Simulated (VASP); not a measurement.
# MgSi (P1) in VASP: a series of runs

MgSi is run at these levels: PBEsol; tasks: single point.

Everything below comes from runs of VASP 6.6.1. Logs are shortened: lines on timing, memory, paths and dates and some standing lists are left out, and cuts for length are marked.

**1. The cell of the first run**

The typed cell holds 2 atoms: a = 2.912 Å, b = 2.912 Å, c = 4.067 Å, α = 90.04°, β = 90.46°, γ = 90.88°.

**2. Single point, PBEsol**

Input file INCAR:

```
PREC = Accurate ; ENCUT = 520
EDIFF = 1E-7 ; ISMEAR = 1
SIGMA = 0.1 ; LREAL = F
LASPH = T ; NELM = 80
ALGO = Normal ; ISIF = 2
LWAVE = F ; LCHARG = F
GGA = PS ; NBANDS = 10
```

Input file KPOINTS:

```
Automatic mesh
0
Gamma
  7 7 5
```

Input file POSCAR:

```
MgSi
1.0
    2.9120700000     -0.0222400000     -0.0116100000
   -0.0222400000      2.9116100000     -0.0009500000
   -0.0163700000     -0.0013400000      4.0668600000
Mg Si
1 1
Direct
    0.0639900000      0.9788700000      0.9916700000
    0.5234600000      0.4966400000      0.4804500000
```

Potentials or basis: VASP PAW PBE potentials, release 64 (Mg, Si).

Command:

```console
$ cat potpaw_PBE.64/Mg/POTCAR potpaw_PBE.64/Si/POTCAR > POTCAR
$ mpirun -np 1 vasp_std > vasp.out
```

OUTCAR:

```text
PREC = Accurate
   ENCUT = 520
   EDIFF = 1E-7
   ISMEAR = 1
   LREAL = F
   LASPH = T
   NELM = 80
   ISIF = 2
   GGA = PS

 ion  position               nearest neighbor table
   1  0.064  0.979  0.992-   2 2.78   2 2.81   2 2.86   2 2.89   2 2.90   2 2.94   2 2.97   2 3.02

   2  0.523  0.497  0.480-   1 2.78   1 2.81   1 2.86   1 2.89   1 2.90   1 2.94   1 2.97   1 3.02

  LATTYP: Found a triclinic cell.
 ALAT       =     5.7950386211
 B/A-ratio  =     0.7017887943
 C/A-ratio  =     0.5024461929
 COS(alpha) =     0.0006250030
 COS(beta)  =     0.5105600725
 COS(gamma) =     0.6980779680

  Lattice vectors:

 A1 = (   2.9179400000,  -2.9351900000,   4.0562000000)
 A2 = (  -0.0163700000,  -0.0013400000,   4.0668600000)
 A3 = (   0.0222400000,  -2.9116100000,   0.0009500000)

Analysis of symmetry for initial positions (statically):
=====================================================================
 Subroutine PRICEL returns:
 Original cell was already a primitive cell.

 Routine SETGRP: Setting up the symmetry group for a
 triclinic supercell.

 Subroutine GETGRP returns: Found  1 space group operations
 (whereof  1 operations were pure point group operations)
 out of a pool of  2 trial point group operations.

The static configuration has the point symmetry C_1 .

Analysis of symmetry for dynamics (positions and initial velocities):
=====================================================================
 Subroutine PRICEL returns:
 Original cell was already a primitive cell.

 Routine SETGRP: Setting up the symmetry group for a
 triclinic supercell.

 Subroutine GETGRP returns: Found  1 space group operations
 (whereof  1 operations were pure point group operations)
 out of a pool of  2 trial point group operations.

The dynamic configuration has the point symmetry C_1 .

 Subroutine INISYM returns: Found  1 space group operations
 (whereof  1 operations are pure point group operations),
 and found     1 'primitive' translations

----------------------------------------------------------------------------------------

                                     Primitive cell

  volume of cell :      34.4796

  direct lattice vectors                    reciprocal lattice vectors
     2.912070000 -0.022240000 -0.011610000     0.343423891  0.002623655  0.001383221
[... 85 lines left out ...]
   NELM   =     80;   NELMIN=  2; NELMDL= -5     # of ELM steps
   EDIFF  = 0.1E-06   stopping-criterion for ELM
   LREAL  =      F    real-space projection
   EDIFFG = 0.1E-05   stopping-criterion for IOM
   NSW    =      0    number of steps for IOM
   IBRION =     -1    ionic relax: 0-MD 1-quasi-New 2-CG
   NFREE  =      0    steps in history (QN), initial steepest desc. (CG)
   ISIF   =      2    stress and relaxation
   ISYM   =      2    0-nonsym 1-usesym 2-fastsym
   POTIM  = 0.5000    time-step for ionic-motion
   TEBEG  =    0.0;   TEEND  =   0.0 temperature during run
   PSTRESS=    0.0 pullay stress
   NELECT =       6.0000    total number of electrons
   NUPDOWN=      -1.0000    fix difference up-down
   EMIN   =  10.00;   EMAX   =-10.00  energy-range for DOS
   EFERMI =   0.00;   METHOD = LEGACY
   ISMEAR =     1;   SIGMA  =   0.10  broadening in eV -4-tet -1-fermi 0-gaus
   EFERMI_NEDOS =   21; number of points for ismear=-14 and -15
   IALGO  =     38    algorithm
   IMIX   =      4    mixing-type and parameters
     AMIX     =   0.40;   BMIX     =  1.00
     AMIX_MAG =   1.60;   BMIX_MAG =  1.00
  volume/ion in A,a.u.               =      17.24       116.34
  Fermi-wavevector in a.u.,A,eV,Ry     =   0.913983  1.727177 11.365821  0.835364
  Thomas-Fermi vector in A             =   2.038557
   LORBIT       =      0    0 simple, 1 ext, 2 COOP (PROOUT), +10 PAW based schemes
   GGA     = PS    functional components
   LHFCALC =     F    Hartree Fock is set to
   AEXX    =    0.0000 exact exchange contribution
   IVDW    =     0    specifies the selected vdW correction
   LEPSILON=     F    determine dielectric tensor
   LRPA    =     F    only Hartree local field effects (RPA)
 non-spin polarized calculation
 Methfessel and Paxton  Order N= 1 SIGMA  =   0.10
  energy-cutoff  :      520.00
  volume of cell :       34.48
 maximum number of plane-waves:       943
 NGX is ok and might be reduce to    24
   NGX = 11   NGY = 11   NGZ = 15

 number of electron       6.0000000 magnetization

 Free energy of the ion-electron system (eV)
  ---------------------------------------------------
  ext. energy  EPLUGINS =         0.00000000
  ---------------------------------------------------
  free energy    TOTEN  =        -7.38181446 eV

  energy without entropy =       -7.38077791  energy(sigma->0) =       -7.38146894

 E-fermi :   6.0613     XC(G=0):  -9.9942

 val. band max:        6.0423520122   @ k =  -0.2857  -0.2857   0.4000
 cond. band min:       6.0614928334   @ k =   0.4286   0.1429  -0.0000
 fundamental gap:      0.0191408213
 Fermi energy:         6.0613247533

 k-point     1 :       0.0000    0.0000    0.0000
  band No.  band energies     occupation
      1      -5.1812      2.00000
      2       3.3709      2.00000
      3       5.2945      2.00000
      4      10.3176      0.00000
      5      10.4241      0.00000
      6      11.4883      0.00000
      7      14.3472      0.00000
      8      18.5419      0.00000
      9      18.6579      0.00000
     10      19.1624      0.00000
[... 287 lines left out ...]
 k-point    24 :      -0.2857    0.4286   -0.0000
  band No.  band energies     occupation
      1      -1.0352      2.00000
      2       2.1274      2.00000
      3       6.2906     -0.00556
      4       6.9218     -0.00000
      5       9.4175      0.00000
      6       9.9119      0.00000
      7      10.7759      0.00000
      8      12.1996      0.00000
      9      14.5684      0.00000
     10      16.5464      0.00000

 [... further k-points ...]
[... 5 lines left out ...]
  --------------------------------------------------------------------------------------
  -------------------------------------------------------------------------------------
  Total       -0.6227269     -0.6085622      0.3862752      0.0049429     -0.0182220      0.1352643
  in kB      -28.9365238    -28.2783257     17.9492164      0.2296856     -0.8467297      6.2853830
  external PRESSURE =     -13.0885443 kB  Pullay stress =       0.0000000 kB

 VOLUME and BASIS-vectors are now :
 -----------------------------------------------------------------------------
  energy-cutoff  :      520.00
  volume of cell :       34.48
      direct lattice vectors                 reciprocal lattice vectors
     2.912070000 -0.022240000 -0.011610000     0.343423891  0.002623655  0.001383221
    -0.022240000  2.911610000 -0.000950000     0.002623656  0.343472672  0.000123732
    -0.016370000 -0.001340000  4.066860000     0.000981013  0.000087724  0.245893927

 POSITION                                       TOTAL-FORCE (eV/Angst)
 -----------------------------------------------------------------------------------
      0.14834      2.84734      4.03131        -0.210563      0.082058     -0.217833
      1.50544      1.43374      1.94737         0.210563     -0.082058      0.217833
 -----------------------------------------------------------------------------------
    total drift:                                0.000035     -0.000033      0.000016

  FREE ENERGIE OF THE ION-ELECTRON SYSTEM (eV)
  ---------------------------------------------------
  free  energy   TOTEN  =        -7.3818144627 eV

  energy  without entropy=       -7.3807779076  energy(sigma->0) =       -7.38146894
```

OSZICAR:

```text
N       E                     dE             d eps       ncg     rms          rms(c)
DAV:   1     0.260711011077E+01    0.26071E+01   -0.24462E+03  2476   0.465E+02
DAV:   2    -0.722220363932E+01   -0.98293E+01   -0.94476E+01  3200   0.598E+01
DAV:   3    -0.747555544585E+01   -0.25335E+00   -0.25018E+00  3128   0.826E+00
DAV:   4    -0.747671218092E+01   -0.11567E-02   -0.11566E-02  3062   0.636E-01
DAV:   5    -0.747671861679E+01   -0.64359E-05   -0.64350E-05  2976   0.438E-02    0.245E+00
DAV:   6    -0.740884555625E+01    0.67873E-01   -0.60754E-02  2698   0.839E-01    0.142E+00
DAV:   7    -0.738363838119E+01    0.25207E-01   -0.32906E-02  2862   0.685E-01    0.268E-01
DAV:   8    -0.738190772400E+01    0.17307E-02   -0.16126E-03  2828   0.216E-01    0.112E-01
DAV:   9    -0.738183515508E+01    0.72569E-04   -0.46977E-04  2666   0.772E-02    0.244E-02
DAV:  10    -0.738181600242E+01    0.19153E-04   -0.55207E-05  2686   0.313E-02    0.953E-03
DAV:  11    -0.738181451991E+01    0.14825E-05   -0.68845E-06  2944   0.104E-02    0.222E-03
DAV:  12    -0.738181446274E+01    0.57168E-07   -0.43594E-07  2752   0.330E-03
   1 F= -.73818145E+01 E0= -.73814689E+01  d E =-.103656E-02
```

stdout:

```text
POSCAR found type information on POSCAR MgSi
 POSCAR found :  2 types and       2 ions
 scaLAPACK will be used
 -----------------------------------------------------------------------------
|                                                                             |
|                                                                             |
|     You enforced a specific xc type in the INCAR file but a different       |
|     I HOPE YOU KNOW WHAT YOU ARE DOING!                                     |
|                                                                             |
 -----------------------------------------------------------------------------

 LDA part: xc-table for (Slater+PW92), standard interpolation
 POSCAR, INCAR and KPOINTS ok, starting setup
 FFT: planning ... GRIDC
 FFT: planning ... GRID_SOFT
 FFT: planning ... GRID
 WAVECAR not read
 entering main loop
```

It took 13 s on 1 thread of Intel Xeon 6975P-C, shared host; peak memory 0.18 GiB.

What came out:

| Item | Value |
| --- | --- |
| Free energy | -7.3818 eV |
| Pressure | -1.3 GPa |
| Largest force | 0.314 eV/Å |
| Band gap on the k mesh | zero (band 3 reaches 10.76 eV, above the bottom of band 4 at 4.81 eV) |

Forces in eV/Å, atoms in the order of the input:
```
Mg  -0.211  0.082 -0.218
Si   0.211 -0.082  0.218
```

Levels at points of the mesh, in eV from the Fermi level:
```tsv
k point	band 1	band 2	band 3	band 4	band 5	band 6
(0.00, 0.00, 0.00)	-11.24	-2.69	-0.77	4.26	4.36	5.43
```

Caveat: the PAW data sets were made with another functional, which shifts forces and pressure a little.

**3. Single point, PBEsol**

This run uses another cell than the first one, of 17.33 Å³/atom, 1.005 times its volume.

Input file INCAR:

```
SYSTEM = MgSi
  PREC = Accurate
  ENCUT = 520
  EDIFF = 1E-6
  ISMEAR = 1
  SIGMA = 0.1
  LREAL = .FALSE.
  LASPH = .TRUE.
  NELM = 100
  ALGO = Normal
  ISIF = 2
  LWAVE = .FALSE.
  LCHARG = .FALSE.
  GGA = PS
  NBANDS = 10
```

Input file KPOINTS:

```
regular mesh
0
G
  7 7 5
  0 0 0
```

Input file POSCAR:

```
MgSi
1.0
    2.9169153833     -0.0222770051     -0.0116293178
   -0.0222770051      2.9164546179     -0.0009515807
   -0.0163972380     -0.0013422296      4.0736268344
Mg Si
1 1
Direct
    0.0639900000      0.9788700000      0.9916700000
    0.5234600000      0.4966400000      0.4804500000
```

Potentials or basis: VASP PAW PBE potentials, release 64 (Mg, Si).

Command:

```console
$ cat potpaw_PBE.64/Mg/POTCAR potpaw_PBE.64/Si/POTCAR > POTCAR
$ mpirun -np 1 vasp_std > vasp.out
```

Run time: 17 s. Hardware: 1 thread of Intel Xeon 6975P-C, shared host; peak memory 0.18 GiB.

The run converged. Its results:

```yaml
Free_energy: -7.3803 eV
Pressure: -1.6 GPa
Largest_force: 0.308 eV/Å
Band_gap_on_the_k_mesh: zero (band 3 reaches 10.70 eV, above the bottom of band 4 at 4.77 eV)
```

Forces on the atoms (eV/Å):
```
Mg  -0.207  0.080 -0.214
Si   0.207 -0.080  0.214
```

Stress tensor (GPa, compression positive):
```
-3.11 -0.04  0.62
-0.04 -3.05 -0.08
 0.62 -0.08  1.36
```

Levels at points of the mesh, in eV from the Fermi level:
| k point | band 1 | band 2 | band 3 | band 4 | band 5 | band 6 |
| --- | --- | --- | --- | --- | --- | --- |
| (0.00, 0.00, 0.00) | -11.21 | -2.68 | -0.77 | 4.24 | 4.34 | 5.43 |

Caveat: the PAW data sets were made with another functional, which shifts forces and pressure a little.

[end of part 1 of 2]
